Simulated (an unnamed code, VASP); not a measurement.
# Two plane-wave programs on WS2

Contents of POSCAR:

```
WS2
1.0
    1.5790003843      0.9116362969      5.8551635000
   -1.5790003843      0.9116362969      5.8551635000
    0.0000000000     -1.8232725938      5.8551635000
W S
1 2
Direct
    0.0000000000      0.0000000000      0.0000000000
    0.7503000000      0.7503000000      0.7503000000
    0.5810000000      0.5810000000      0.5810000000
```

INCAR.step1

```
  ALGO = Normal
  EDIFF = 1E-4
  ENCUT = 520
  GGA = PE
  ISMEAR = 0
  LASPH = T
  LCHARG = F
  LREAL = F
  LWAVE = T
  NBANDS = 20
  NELM = 100
  PREC = Accurate
  SIGMA = 0.05
```

File INCAR.step2:

```
  ALGO = Normal
  EDIFF = 1E-7
  ENCUT = 520
  ISIF = 2
  ISMEAR = 0
  ISTART = 1
  LASPH = T
  LCHARG = F
  LMIXTAU = T
  LREAL = F
  LWAVE = F
  METAGGA = R2SCAN
  NBANDS = 20
  NELM = 100
  PREC = Accurate
  SIGMA = 0.05
```

KPOINTS

```
k-points
0
Gamma
  12 12 12
```

Input for the unnamed code:

```yaml
crystal:
  lattice:
    - [1.5790003843, 0.9116362969, 5.8551635]
    - [-1.5790003843, 0.9116362969, 5.8551635]
    - [0.0, -1.8232725938, 5.8551635]
  atoms:
    - { symbol: W, position: [0.0, 0.0, 0.0] }
    - { symbol: S, position: [0.7503, 0.7503, 0.7503] }
    - { symbol: S, position: [0.581, 0.581, 0.581] }
basis:
  ecutwfc: 500
kpoints:
  mp_grid: { grid: [12, 12, 12] }
hamiltonian:
  xc: r2scan
scf:
  occupations: { method: gaussian, width: 0.05 }
output:
  forces: true
  stress: true
  eigenvalues: true
```

Change from the starting cell: strain +0.000 along x and y, -0.050 along z, atoms carried along.

Alike in both runs: task single point; functional r2SCAN; k mesh 12 × 12 × 12; occupations gaussian, width 0.05 eV; no spin polarisation.

```csv
,VASP,unnamed code
version,VASP 6.6.1,unnamed code
potentials or method,"VASP PAW PBE potentials, release 64 (W_sv, S)","scalar-relativistic, plane waves, PAW"
plane-wave cutoff (eV),520,500
valence electrons in the cell,26,26
```

|  | VASP | unnamed code | unnamed code less VASP |
| --- | --- | --- | --- |
| gap on the k mesh at the Fermi level (eV) | 0.53 | 0.51 | -0.028 |
| least direct gap on the mesh (eV) | 1.80 | 1.80 | -0.003 |
| pressure (GPa) | 13.6 | 13.3 | -0.24 |
| traceless stress, the component that is largest in VASP (GPa) | 6.80 | 6.88 | +0.087 |
| rms of the force components (eV/Å) | 0.842 | 0.832 | -0.0102 |

VASP's potentials were made for PBE, not for r2SCAN. Atom by atom the forces differ by 0.011 eV/Å (rms over components).

Spin-orbit coupling is off throughout.

Cost of the runs:

- unnamed code: 62 s of wall time on 1 thread of an Intel Xeon at 2.5 GHz (Skylake/Cascade Lake), started by `dft run input.yaml --threads 1 --pin off --max-ram 2560MiB --backend cpu --events-out ev --progress --plain --runs-dir out`.

Each time is that of a single run on a host shared with other jobs, which can slow it. A run may also have computed things that aren't shown. The unnamed code was a development build. These times show the scale of the cost.
